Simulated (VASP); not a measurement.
# MgO (Fm-3m) in VASP: single point with r2SCAN

Aim: the single point of MgO with r2SCAN.

All numbers are computed with VASP 6.6.1; they aren't measurements. Logs are shortened: lines on timing, memory, paths and dates and some standing lists are left out, and cuts for length are marked.

### 1 The cell of the first run

Symmetry: Fm-3m, No. 225, cubic system. Conventional cell: a = 4.374 Å, b = 4.374 Å, c = 4.374 Å, α = 90.00°, β = 90.00°, γ = 90.00°. Mg (site symmetry m-3m) has 6 O at 2.19 Å within 2.9 Å. Within 2.9 Å of O (site symmetry m-3m) lie 6 Mg at 2.19 Å.

### 2 Single point, r2SCAN

The input, POSCAR:

```
MgO
1.0
    0.0000000000      2.1870500000      2.1870500000
    2.1870500000      0.0000000000      2.1870500000
    2.1870500000      2.1870500000      0.0000000000
Mg O
1 1
Direct
    0.0000000000      0.0000000000      0.0000000000
    0.5000000000      0.5000000000      0.5000000000
```

The input, INCAR.step1:

```
SYSTEM = MgO
  PREC = Accurate
  ENCUT = 920
  ISMEAR = -1
  SIGMA = 5E-4
  LREAL = .FALSE.
  LASPH = .TRUE.
  NELM = 120
  NBANDS = 15
  GGA = PE
  ALGO = Normal
  EDIFF = 1E-5
  LWAVE = .TRUE.
  LCHARG = .FALSE.
  GGA_COMPAT = .FALSE.
```

The input, INCAR.step2:

```
SYSTEM = MgO
  PREC = Accurate
  ENCUT = 920
  EDIFF = 1E-6
  ISMEAR = -1
  SIGMA = 5E-4
  LREAL = .FALSE.
  LASPH = .TRUE.
  NELM = 120
  ALGO = Normal
  ISIF = 2
  LWAVE = .FALSE.
  LCHARG = .FALSE.
  METAGGA = R2SCAN
  LMIXTAU = .TRUE.
  NBANDS = 15
  ISTART = 1
  GGA_COMPAT = .FALSE.
```

The input, KPOINTS:

```
regular mesh
0
G
  8 8 8
  0 0 0
```

Potentials or basis: VASP PAW PBE potentials, release 64 (Mg_sv, O).

Launch:

```sh
$ cat potpaw_PBE.64/Mg_sv/POTCAR potpaw_PBE.64/O/POTCAR > POTCAR
$ cp INCAR.step1 INCAR
$ mpirun -np 1 vasp_std > vasp.out
$ cp INCAR.step2 INCAR
$ mpirun -np 1 vasp_std > vasp.out
```

OUTCAR:

```text
SYSTEM = MgO
   PREC = Accurate
   ENCUT = 920
   EDIFF = 1E-6
   ISMEAR = -1
   LREAL = .FALSE.
   LASPH = .TRUE.
   NELM = 120
   ISIF = 2
   METAGGA = R2SCAN
   ISTART = 1

 ion  position               nearest neighbor table
   1  0.000  0.000  0.000-
   2  0.500  0.500  0.500-

  LATTYP: Found a face centered cubic cell.
 ALAT       =     4.3741000000

  Lattice vectors:

 A1 = (   0.0000000000,   2.1870500000,   2.1870500000)
 A2 = (   2.1870500000,   0.0000000000,   2.1870500000)
 A3 = (   2.1870500000,   2.1870500000,   0.0000000000)

Analysis of symmetry for initial positions (statically):
=====================================================================
 Subroutine PRICEL returns:
 Original cell was already a primitive cell.

 Routine SETGRP: Setting up the symmetry group for a
 face centered cubic supercell.

 Subroutine GETGRP returns: Found 48 space group operations
 (whereof 48 operations were pure point group operations)
 out of a pool of 48 trial point group operations.

The static configuration has the point symmetry O_h .

Analysis of symmetry for dynamics (positions and initial velocities):
=====================================================================
 Subroutine PRICEL returns:
 Original cell was already a primitive cell.

 Routine SETGRP: Setting up the symmetry group for a
 face centered cubic supercell.

 Subroutine GETGRP returns: Found 48 space group operations
 (whereof 48 operations were pure point group operations)
 out of a pool of 48 trial point group operations.

The dynamic configuration has the point symmetry O_h .

 Subroutine INISYM returns: Found 48 space group operations
 (whereof 48 operations are pure point group operations),
 and found     1 'primitive' translations

----------------------------------------------------------------------------------------

                                     Primitive cell

  volume of cell :      20.9221

  direct lattice vectors                    reciprocal lattice vectors
     0.000000000  2.187050000  2.187050000    -0.228618459  0.228618459  0.228618459
     2.187050000  0.000000000  2.187050000     0.228618459 -0.228618459  0.228618459
     2.187050000  2.187050000  0.000000000     0.228618459  0.228618459 -0.228618459

  length of vectors
     3.092955772  3.092955772  3.092955772     0.395978786  0.395978786  0.395978786

  position of ions in fractional coordinates (direct lattice)
[... 82 lines left out ...]
   NSW    =      0    number of steps for IOM
   IBRION =     -1    ionic relax: 0-MD 1-quasi-New 2-CG
   NFREE  =      0    steps in history (QN), initial steepest desc. (CG)
   ISIF   =      2    stress and relaxation
   ISYM   =      2    0-nonsym 1-usesym 2-fastsym
   POTIM  = 0.5000    time-step for ionic-motion
   TEBEG  =    0.0;   TEEND  =   0.0 temperature during run
   PSTRESS=    0.0 pullay stress
   NELECT =      16.0000    total number of electrons
   NUPDOWN=      -1.0000    fix difference up-down
   EMIN   =  10.00;   EMAX   =-10.00  energy-range for DOS
   EFERMI =   0.00;   METHOD = LEGACY
   ISMEAR =    -1;   SIGMA  =   0.00  broadening in eV -4-tet -1-fermi 0-gaus
   EFERMI_NEDOS =   21; number of points for ismear=-14 and -15
   IALGO  =     38    algorithm
   IMIX   =      4    mixing-type and parameters
     AMIX     =   0.40;   BMIX     =  1.00
     AMIX_MAG =   1.60;   BMIX_MAG =  1.00
  volume/ion in A,a.u.               =      10.46        70.59
  Fermi-wavevector in a.u.,A,eV,Ry     =   1.497084  2.829078 30.494193  2.241260
  Thomas-Fermi vector in A             =   2.609017
   LORBIT       =      0    0 simple, 1 ext, 2 COOP (PROOUT), +10 PAW based schemes
   METAGGA = R2SCAN    functional components
   LHFCALC =     F    Hartree Fock is set to
   AEXX    =    0.0000 exact exchange contribution
   IVDW    =     0    specifies the selected vdW correction
   LEPSILON=     F    determine dielectric tensor
   LRPA    =     F    only Hartree local field effects (RPA)
 non-spin polarized calculation
  energy-cutoff  :      920.00
  volume of cell :       20.92
 maximum number of plane-waves:      1363
   NGX = 15   NGY = 15   NGZ = 15

 number of electron      16.0000004 magnetization

 Free energy of the ion-electron system (eV)
  ---------------------------------------------------
  ext. energy  EPLUGINS =         0.00000000
  ---------------------------------------------------
  free energy    TOTEN  =       -16.03882175 eV

  energy without entropy =      -16.03882175  energy(sigma->0) =      -16.03882175

 E-fermi :   2.0229     XC(G=0): -11.4270

 val. band max:        1.7630918469   @ k =   0.0000   0.0000   0.0000
 cond. band min:       6.3458393100   @ k =   0.0000   0.0000   0.0000
 fundamental gap:      4.5827474631
 Fermi energy:         2.0228791855

 k-point     1 :       0.0000    0.0000    0.0000
  band No.  band energies     occupation
      1     -73.6599      2.00000
      2     -38.7533      2.00000
      3     -38.7533      2.00000
      4     -38.7533      2.00000
      5     -15.8912      2.00000
      6       1.7631      2.00000
      7       1.7631      2.00000
      8       1.7631      2.00000
      9       6.3458      0.00000
     10      17.9479      0.00000
     11      17.9479      0.00000
     12      17.9479      0.00000
     13      21.7343      0.00000
     14      23.4599      0.00000
[... 401 lines left out ...]
      2     -38.7974      2.00000
      3     -38.7715      2.00000
      4     -38.7632      2.00000
      5     -14.7724      2.00000
      6      -1.7948      2.00000
      7       0.0674      2.00000
      8       0.9008      2.00000
      9      11.5888      0.00000
     10      13.9895      0.00000
     11      15.3172      0.00000
     12      18.5655      0.00000
     13      22.2199      0.00000
     14      23.7831      0.00000
     15      27.7547      0.00000

 [... further k-points ...]
[... 5 lines left out ...]
  --------------------------------------------------------------------------------------
  -------------------------------------------------------------------------------------
  Total       -1.9820120     -1.9820120     -1.9820120     -0.0000000      0.0000000      0.0000000
  in kB     -151.7786688   -151.7786688   -151.7786688     -0.0000000      0.0000000      0.0000000
  external PRESSURE =    -151.7786688 kB  Pullay stress =       0.0000000 kB

 VOLUME and BASIS-vectors are now :
 -----------------------------------------------------------------------------
  energy-cutoff  :      920.00
  volume of cell :       20.92
      direct lattice vectors                 reciprocal lattice vectors
     0.000000000  2.187050000  2.187050000    -0.228618459  0.228618459  0.228618459
     2.187050000  0.000000000  2.187050000     0.228618459 -0.228618459  0.228618459
     2.187050000  2.187050000  0.000000000     0.228618459  0.228618459 -0.228618459

 POSITION                                       TOTAL-FORCE (eV/Angst)
 -----------------------------------------------------------------------------------
      0.00000      0.00000      0.00000        -0.000000     -0.000000      0.000000
      2.18705      2.18705      2.18705         0.000000      0.000000     -0.000000
 -----------------------------------------------------------------------------------
    total drift:                                0.000000     -0.000000     -0.000000

  FREE ENERGIE OF THE ION-ELECTRON SYSTEM (eV)
  ---------------------------------------------------
  free  energy   TOTEN  =       -16.0388217472 eV

  energy  without entropy=      -16.0388217472  energy(sigma->0) =      -16.03882175
```

OUTCAR.step1:

```text
SYSTEM = MgO
   PREC = Accurate
   ENCUT = 920
   ISMEAR = -1
   LREAL = .FALSE.
   LASPH = .TRUE.
[... 652 lines left out ...]
      0.00000      0.00000      0.00000        -0.000000     -0.000000     -0.000000
      2.18705      2.18705      2.18705         0.000000      0.000000      0.000000
 -----------------------------------------------------------------------------------
    total drift:                                0.000000     -0.000000     -0.000000

  FREE ENERGIE OF THE ION-ELECTRON SYSTEM (eV)
  ---------------------------------------------------
  free  energy   TOTEN  =       -11.8295132579 eV

  energy  without entropy=      -11.8295132579  energy(sigma->0) =      -11.82951326
```

OSZICAR.step1:

```text
N       E                     dE             d eps       ncg     rms          rms(c)
DAV:   1     0.163041215744E+03    0.16304E+03   -0.13991E+04   870   0.185E+03
DAV:   2    -0.722304948140E+01   -0.17026E+03   -0.16033E+03  1031   0.440E+02
DAV:   3    -0.133304808996E+02   -0.61074E+01   -0.60708E+01  1165   0.794E+01
DAV:   4    -0.134251929500E+02   -0.94712E-01   -0.94696E-01   954   0.959E+00
DAV:   5    -0.134271662920E+02   -0.19733E-02   -0.19731E-02  1088   0.117E+00    0.867E+00
DAV:   6    -0.118631878547E+02    0.15640E+01   -0.27980E+00   919   0.147E+01    0.306E+00
DAV:   7    -0.118424266936E+02    0.20761E-01   -0.13038E-01  1010   0.340E+00    0.180E+00
DAV:   8    -0.118303097118E+02    0.12117E-01   -0.43716E-02  1108   0.235E+00    0.334E-01
DAV:   9    -0.118292837784E+02    0.10259E-02   -0.38047E-03  1003   0.551E-01    0.105E-01
DAV:  10    -0.118295258412E+02   -0.24206E-03   -0.30832E-04  1066   0.202E-01    0.549E-02
DAV:  11    -0.118295131890E+02    0.12652E-04   -0.29952E-05  1080   0.633E-02    0.509E-03
DAV:  12    -0.118295132579E+02   -0.68863E-07   -0.87696E-07   484   0.143E-02
   1 F= -.11829513E+02 E0= -.11829513E+02  d E =0.000000E+00
```

It took 76 s on 1 thread of AMD EPYC 7R13 (Zen 3), shared host; peak memory 0.16 GiB.

Results:

```
Free energy            : -16.0388 eV
Pressure               : -15.2 GPa
Band gap on the k mesh : 4.58 eV
```

Levels at points of the mesh, in eV from the valence-band top:
| k point | band 6 | band 7 | band 8 | band 9 | band 10 | band 11 |
| --- | --- | --- | --- | --- | --- | --- |
| (0.00, 0.00, 0.00) | 0.00 | 0.00 | 0.00 | 4.58 | 16.18 | 16.18 |
| (0.50, 0.00, 0.00) | -4.12 | -0.56 | -0.56 | 8.10 | 12.53 | 16.34 |
| (0.50, 0.50, 0.00) | -3.63 | -1.21 | -1.21 | 9.86 | 9.95 | 13.09 |

Caveat: the cell stands under tension; the PAW data sets were made with another functional, which shifts forces and pressure a little.
